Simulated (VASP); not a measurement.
# In3Cu (P1) in VASP: a series of runs

The runs below take In3Cu through single point, with PBE.

All numbers are computed with VASP 6.6.1; they aren't measurements. Logs are shortened: lines on timing, memory, paths and dates and some standing lists are left out, and cuts for length are marked.

## (1) The cell of the first run

The typed cell holds 32 atoms: a = 14.095 Å, b = 14.095 Å, c = 4.429 Å, α = 90.00°, β = 90.00°, γ = 120.00°.

## (2) Single point, PBE (atoms moved at random)

Input file INCAR:

```
GGA = PE
ISMEAR = 1
SIGMA = 0.1
LWAVE = False
LCHARG = False
ISIF = 2
ISYM = 0
PREC = Accurate
LASPH = True
LREAL = Auto
ALGO = Normal
EDIFF = 1E-5
NELM = 120
GGA_COMPAT = False
ENCUT = 340
ROPT = -0.00025 -0.00025
NSIM = 4
```

Input file KPOINTS:

```
k-points
0
Gamma
  1 1 1
```

Input file POSCAR:

```
In3Cu
1.0
   14.0952358058      0.0000000000      0.0000000000
   -7.0476179030     12.2068322802      0.0000000000
    0.0000000000      0.0000000000      4.4287600000
In Cu
24 8
Direct
    0.0896940000      0.1806500000      0.2476590000
    0.0951880000      0.6850400000      0.2357320000
    0.5910690000      0.1805760000      0.2450200000
    0.5880250000      0.6795900000      0.2497990000
    0.0926080000      0.4087440000      0.2448240000
    0.0919150000      0.9113910000      0.2413640000
    0.5877120000      0.4107440000      0.2457100000
    0.5923680000      0.9117090000      0.2601520000
    0.3153140000      0.4091420000      0.2492060000
    0.3185110000      0.9088340000      0.2522220000
    0.8247000000      0.4127880000      0.2521890000
    0.8153760000      0.9089870000      0.2600130000
    0.4131020000      0.3209220000      0.7473490000
    0.4075190000      0.8217760000      0.7558100000
    0.9114950000      0.3195890000      0.7452370000
    0.9109020000      0.8156600000      0.7474360000
    0.4085470000      0.0908440000      0.7553340000
    0.4100200000      0.5886930000      0.7532340000
    0.9084030000      0.0855320000      0.7534770000
    0.9131590000      0.5917450000      0.7414920000
    0.1817780000      0.0943620000      0.7526260000
    0.1791000000      0.5894700000      0.7469770000
    0.6813420000      0.0874200000      0.7519860000
    0.6795730000      0.5915060000      0.7410070000
    0.1656060000      0.3341100000      0.7540450000
    0.1654270000      0.8348390000      0.7522880000
    0.6678830000      0.3302910000      0.7540680000
    0.6701960000      0.8330590000      0.7416530000
    0.3302600000      0.1629280000      0.2409210000
    0.3322790000      0.6650580000      0.2428110000
    0.8292700000      0.1623570000      0.2403580000
    0.8339130000      0.6669500000      0.2525480000
```

Potentials or basis: VASP PAW PBE potentials, release 64 (In_d, Cu).

The run is started by

```bash
> cat potpaw_PBE.64/In_d/POTCAR potpaw_PBE.64/Cu/POTCAR > POTCAR
> mpirun -np 8 vasp_std > vasp.out
```

OUTCAR:

```text
GGA = PE
   ISMEAR = 1
   ISIF = 2
   ISYM = 0
   PREC = Accurate
   LASPH = True
   LREAL = Auto
   EDIFF = 1E-5
   NELM = 120
   ENCUT = 340

 Found      1 irreducible k-points:

 Following reciprocal coordinates:
            Coordinates               Weight
  0.000000  0.000000  0.000000      1.000000
   k-points           NKPTS =      1   k-points in BZ     NKDIM =      1   number of bands    NBANDS=    240
   number of dos      NEDOS =    301   number of ions     NIONS =     32
   total plane-waves  NPLWV = 226800
   dimension x,y,z NGX =    90 NGY =   90 NGZ =   28
   dimension x,y,z NGXF=   180 NGYF=  180 NGZF=   56
   ions per type =              24   8
   NGX,Y,Z   is equivalent  to a cutoff of  10.62, 10.62, 10.51 a.u.
   NGXF,Y,Z  is equivalent  to a cutoff of  21.23, 21.23, 21.02 a.u.
 SYSTEM =  unknown system
   PREC   = accura    normal or accurate (medium, high low for compatibility)
   ISTART =      0    job   : 0-new  1-cont  2-samecut
   ICHARG =      2    charge: 1-file 2-atom 10-const
   ISPIN  =      1    spin polarized calculation?
   LNONCOLLINEAR =      F non collinear calculations
   LSORBIT =      F    spin-orbit coupling
   LASPH  =      T    aspherical Exc in radial PAW
   ENCUT  =  340.0 eV  24.99 Ry    5.00 a.u.  21.19 21.19  6.66*2*pi/ulx,y,z
   NELM   =    120;   NELMIN=  2; NELMDL= -5     # of ELM steps
   EDIFF  = 0.1E-04   stopping-criterion for ELM
   LREAL  =      T    real-space projection
   EDIFFG = 0.1E-03   stopping-criterion for IOM
   NSW    =      0    number of steps for IOM
   IBRION =     -1    ionic relax: 0-MD 1-quasi-New 2-CG
   NFREE  =      0    steps in history (QN), initial steepest desc. (CG)
   ISIF   =      2    stress and relaxation
   ISYM   =      0    0-nonsym 1-usesym 2-fastsym
   POTIM  = 0.5000    time-step for ionic-motion
   TEBEG  =    0.0;   TEEND  =   0.0 temperature during run

   SCALEE = 1.0000    scale energy and forces
   PSTRESS=    0.0 pullay stress
   NELECT =     400.0000    total number of electrons
   NUPDOWN=      -1.0000    fix difference up-down
   EMIN   =  10.00;   EMAX   =-10.00  energy-range for DOS
   EFERMI =   0.00;   METHOD = LEGACY
   ISMEAR =     1;   SIGMA  =   0.10  broadening in eV -4-tet -1-fermi 0-gaus
   EFERMI_NEDOS =   21; number of points for ismear=-14 and -15
   IALGO  =     38    algorithm
   IMIX   =      4    mixing-type and parameters
     AMIX     =   0.40;   BMIX     =  1.00
     AMIX_MAG =   1.60;   BMIX_MAG =  1.00
  volume/ion in A,a.u.               =      23.81       160.70
  Fermi-wavevector in a.u.,A,eV,Ry     =   1.320613  2.495597 23.728826  1.744020
  Thomas-Fermi vector in A             =   2.450427
   LORBIT       =      0    0 simple, 1 ext, 2 COOP (PROOUT), +10 PAW based schemes
   GGA     = PE    functional components
   LHFCALC =     F    Hartree Fock is set to
   AEXX    =    0.0000 exact exchange contribution
   IVDW    =     0    specifies the selected vdW correction
   LEPSILON=     F    determine dielectric tensor
   LRPA    =     F    only Hartree local field effects (RPA)

   CSHIFT  =0.1000    complex shift for real part using Kramers Kronig

   OMEGAMAX=  -1.0    maximum frequency
 non-spin polarized calculation
 Methfessel and Paxton  Order N= 1 SIGMA  =   0.10
  energy-cutoff  :      340.00
  volume of cell :      762.00
 maximum number of plane-waves:     10801
 NGX is ok and might be reduce to    90
   NGX = 43   NGY = 43   NGZ = 13

 number of electron     400.0000013 magnetization

 Free energy of the ion-electron system (eV)
  ---------------------------------------------------
  ext. energy  EPLUGINS =         0.00000000
  ---------------------------------------------------
  free energy    TOTEN  =       -60.32304046 eV

  energy without entropy =      -60.28256525  energy(sigma->0) =      -60.30954873

 E-fermi :   7.1414     XC(G=0): -10.3044

 val. band max:        7.1215663644   @ k =   0.0000   0.0000   0.0000
 cond. band min:       7.1449862987   @ k =   0.0000   0.0000   0.0000
 fundamental gap:      0.0234199343
 Fermi energy:         7.1414244051

 k-point     1 :       0.0000    0.0000    0.0000
  band No.  band energies     occupation
      1      -7.8917      2.00000
      2      -7.8459      2.00000
      3      -7.8378      2.00000
      4      -7.8195      2.00000
      5      -7.8174      2.00000
      6      -7.8029      2.00000
[... 204 lines left out ...]
    211       8.9526     -0.00000
    212       9.1131     -0.00000
 [bands above 212 left out]

------------------------ aborting loop because EDIFF is reached ----------------------------------------

  FORCE on cell =-STRESS in cart. coord.  units (eV):
  Direction    XX          YY          ZZ          XY          YZ          ZX
  --------------------------------------------------------------------------------------
  -------------------------------------------------------------------------------------
  Total       42.2181467     42.9607620    -46.3895910      0.1150731     -0.0141814     -0.1368027
  in kB       88.7671502     90.3285604    -97.5379575      0.2419507     -0.0298175     -0.2876391
  external PRESSURE =      27.1859177 kB  Pullay stress =       0.0000000 kB

 VOLUME and BASIS-vectors are now :
 -----------------------------------------------------------------------------
  energy-cutoff  :      340.00
  volume of cell :      762.00
      direct lattice vectors                 reciprocal lattice vectors
    14.095235806  0.000000000  0.000000000     0.070945957  0.040960668  0.000000000
    -7.047617903 12.206832280  0.000000000     0.000000000  0.081921335  0.000000000
     0.000000000  0.000000000  4.428760000     0.000000000  0.000000000  0.225796837

 POSITION                                       TOTAL-FORCE (eV/Angst)
 -----------------------------------------------------------------------------------
     -0.00889      2.20516      1.09682        -0.032086      0.499660      0.090424
     -3.48620      8.36217      1.04400         0.022996      0.363773      0.142461
      7.05863      2.20426      1.08513         0.054925      0.409936      0.130736
      3.49886      8.29564      1.10630        -0.023835      0.483464     -0.073368
     -1.57534      4.98947      1.08427         0.317886     -0.120734      0.056164
     -5.12757     11.12520      1.06894         0.451883     -0.107741      0.153687
[... 24 lines left out ...]
     10.54453      1.98186      1.06449         0.021331      0.002789      0.114540
      7.05379      8.14135      1.11847        -0.041923     -0.163122     -0.147600
 -----------------------------------------------------------------------------------
    total drift:                               -0.004067     -0.001231      0.001817

  FREE ENERGIE OF THE ION-ELECTRON SYSTEM (eV)
  ---------------------------------------------------
  free  energy   TOTEN  =       -60.3230404632 eV

  energy  without entropy=      -60.2825652515  energy(sigma->0) =      -60.30954873
```

Run time: 61 s. Hardware: 8 MPI ranks of Intel Xeon Platinum 8488C (Sapphire Rapids), shared host; peak memory 0.22 GiB.

Results:

- Free energy: -60.3230 eV
- Pressure: 2.7 GPa
- Largest force: 0.686 eV/Å

Forces in eV/Å, atoms in the order of the input:
```
In  -0.032  0.500  0.090
In   0.023  0.364  0.142
In   0.055  0.410  0.131
In  -0.024  0.483 -0.073
In   0.318 -0.121  0.056
In   0.452 -0.108  0.154
In   0.672 -0.138  0.006
In   0.315 -0.360 -0.094
In  -0.241 -0.256  0.073
In  -0.465 -0.100  0.094
In  -0.588 -0.230 -0.095
In  -0.242 -0.363 -0.174
In  -0.172 -0.467 -0.052
In   0.116 -0.520 -0.034
In   0.026 -0.556 -0.019
In  -0.144 -0.406  0.006
In  -0.327  0.194 -0.133
In  -0.467  0.239 -0.082
In  -0.488  0.366 -0.017
In  -0.411  0.208  0.049
In   0.471  0.258 -0.142
In   0.426  0.158 -0.123
In   0.315  0.346 -0.020
In   0.465  0.205  0.143
Cu   0.014 -0.021 -0.120
Cu   0.025  0.029 -0.175
Cu  -0.019  0.103 -0.077
Cu  -0.044 -0.046  0.251
Cu  -0.013  0.007  0.163
Cu   0.007 -0.017  0.106
Cu   0.021  0.003  0.115
Cu  -0.042 -0.163 -0.148
```

Stress tensor (GPa, compression positive):
```
 8.88  0.02 -0.03
 0.02  9.03  0.00
-0.03  0.00 -9.75
```

Caveat: the k points lie up to 1.42 Å⁻¹ apart; the cell differs from its parent crystal (atoms moved at random); the cutoff is under 1.25 times the usual one of these potentials, so pressure, stress and relaxed cells hold a basis-set (Pulay) error; spin-orbit coupling is left out, which moves the levels of the heavy elements.

## (3) Single point, PBE (atoms moved at random)

Input file INCAR:

```
GGA = PE
ISMEAR = 1
SIGMA = 0.1
LWAVE = False
LCHARG = False
ISIF = 2
ISYM = 0
PREC = Accurate
LASPH = True
LREAL = False
ALGO = Normal
EDIFF = 1E-7
NELM = 120
GGA_COMPAT = False
ENCUT = 470
NSIM = 4
```

KPOINTS is that of step 2.

POSCAR is that of step 2.

Potentials or basis: VASP PAW PBE potentials, release 64 (In_d, Cu).

The run is started by

```bash
> cat potpaw_PBE.64/In_d/POTCAR potpaw_PBE.64/Cu/POTCAR > POTCAR
> mpirun -np 8 vasp_std > vasp.out
```

It took 2.9 min on 8 MPI ranks of Intel Xeon Platinum 8488C (Sapphire Rapids), shared host; peak memory 0.23 GiB.

Results (log left out):

```yaml
Free_energy: -60.3026 eV
Pressure: 3.1 GPa
Largest_force: 0.686 eV/Å
```

Forces on the atoms (eV/Å):
```
In  -0.033  0.500  0.090
In   0.024  0.362  0.142
In   0.056  0.409  0.131
In  -0.025  0.484 -0.074
In   0.319 -0.121  0.057
In   0.453 -0.107  0.155
In   0.672 -0.139  0.007
In   0.316 -0.360 -0.094
In  -0.242 -0.256  0.073
In  -0.465 -0.101  0.094
In  -0.588 -0.231 -0.095
In  -0.242 -0.363 -0.174
In  -0.171 -0.467 -0.052
In   0.116 -0.518 -0.034
In   0.026 -0.556 -0.019
In  -0.144 -0.406  0.007
In  -0.329  0.195 -0.133
In  -0.466  0.239 -0.083
In  -0.488  0.365 -0.018
In  -0.411  0.209  0.050
In   0.472  0.258 -0.142
In   0.424  0.157 -0.123
In   0.316  0.347 -0.021
In   0.466  0.206  0.145
Cu   0.015 -0.022 -0.120
Cu   0.025  0.028 -0.176
Cu  -0.019  0.101 -0.078
Cu  -0.043 -0.044  0.251
Cu  -0.015  0.006  0.163
Cu   0.007 -0.015  0.106
Cu   0.019  0.001  0.114
Cu  -0.043 -0.163 -0.148
```

Stress tensor (GPa, compression positive):
```
 9.24  0.03 -0.03
 0.03  9.39  0.00
-0.03  0.00 -9.38
```

Levels at points of the mesh, in eV from the Fermi level:
| k point | band 197 | band 198 | band 199 | band 200 | band 201 | band 202 | band 203 | band 204 |
| --- | --- | --- | --- | --- | --- | --- | --- | --- |
| (0.00, 0.00, 0.00) | -0.11 | -0.08 | -0.04 | -0.02 | 0.00 | 0.28 | 0.61 | 0.66 |

Caveat: the k points lie up to 1.42 Å⁻¹ apart; the cell differs from its parent crystal (atoms moved at random); spin-orbit coupling is left out, which moves the levels of the heavy elements.
